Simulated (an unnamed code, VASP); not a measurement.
**Te2Mo: VASP beside the unnamed code**

```
Te Mo
1.0
     3.56239    0.00000    0.00000
    -1.78119    3.08512    0.00000
     0.00000    0.00000   24.73015
Te Mo
4 2
Direct
  0.33333 0.66667 0.07653
  0.66667 0.33333 0.77876
  0.66667 0.33333 0.92347
  0.33333 0.66667 0.22124
  0.33333 0.66667 0.85107
  0.66667 0.33333 0.14893
```

Alike in both runs: functional r2SCAN; k mesh 12 × 12 × 2; occupations gaussian, width 0.02 eV; no spin polarisation.

The unnamed code relaxed the structure, and its values are those at the end. VASP's run is a single point on that final structure, the one shown.

```csv
,VASP,unnamed code
version,VASP 6.6.1,unnamed code
potentials or method,"VASP PAW PBE potentials, release 64 (Te, Mo_sv)","scalar-relativistic, plane waves, PAW"
plane-wave cutoff (eV),520,500
valence electrons in the cell,52,92
```

|  | VASP | unnamed code | unnamed code less VASP |
| --- | --- | --- | --- |
| gap on the k mesh at the Fermi level (eV) | 1.09 | 1.09 | -0.002 |
| least direct gap on the mesh (eV) | 1.09 | 1.09 | -0.002 |
| rms of the force components (eV/Å) | 0.012 | 0.000 | -0.0120 |

VASP's potentials were made for PBE, not for r2SCAN. With one functional, cell and mesh, what is left measures potentials, basis and numerics. VASP's potentials hold 52 valence electrons a cell and the unnamed code's 92, so a difference there can come from the potentials and not from the codes. The unnamed code's warnings: xc potential rough in thin density.

Neither program's run includes spin-orbit coupling.

Time and hardware:

- unnamed code: 195 s of wall time on 2 threads of an Arm Neoverse V2, started by `dft run input.yaml --threads 2 --pin off --max-ram 5120MiB --backend cpu --events-out ev --progress --plain --runs-dir out`.

Each time is that of a single run on a shared host, so it is rough. The unnamed code's time covers its whole relaxation, of 6 steps. The unnamed code was a development build.
